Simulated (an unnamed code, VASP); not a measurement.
**Rh: VASP beside the unnamed code**

```
CELL_PARAMETERS angstrom
2.70364 0.00000 0.00000
-1.35182 2.34142 0.00000
0.00000 0.00000 4.34862
ATOMIC_POSITIONS crystal
Rh 0.66667 0.33333 0.75000
Rh 0.33333 0.66667 0.25000
```

Alike in both runs: task single point; functional r2SCAN; k mesh 30 × 30 × 16; occupations gaussian, width 0.15 eV; no spin polarisation.

```csv
,VASP,unnamed code
version,VASP 6.6.1,unnamed code
potentials or method,"VASP PAW PBE potentials, release 64 (Rh_pv)","scalar-relativistic, plane waves, PAW"
plane-wave cutoff (eV),520,500
valence electrons in the cell,30,34
```

|  | VASP | unnamed code | unnamed code less VASP |
| --- | --- | --- | --- |
| gap on the k mesh at the Fermi level (eV) | none | none | - |
| pressure (GPa) | 1.3 | 0.1 | -1.22 |
| traceless stress, the component that is largest in VASP (GPa) | 0.46 | 0.41 | -0.050 |

VASP's potentials were made for PBE, not for r2SCAN. A gap of «none» marks a metal or a gap that the smearing closes. With one functional, cell and mesh, what is left measures potentials, basis and numerics. VASP's potentials hold 30 valence electrons a cell and the unnamed code's 34, so a difference there can come from the potentials and not from the codes.

How long it took:

- unnamed code: 80 s of wall time on 1 thread of an Intel Xeon Platinum 8259CL (Skylake/Cascade Lake), started by `dft run input.yaml --threads 1 --pin off --max-ram 2560MiB --backend cpu --events-out ev --progress --plain --runs-dir out`.

Each run was timed once on a host shared with other jobs, which can slow it. A run may also have computed things that aren't shown. The unnamed code was a development build. These times show the scale of the cost.
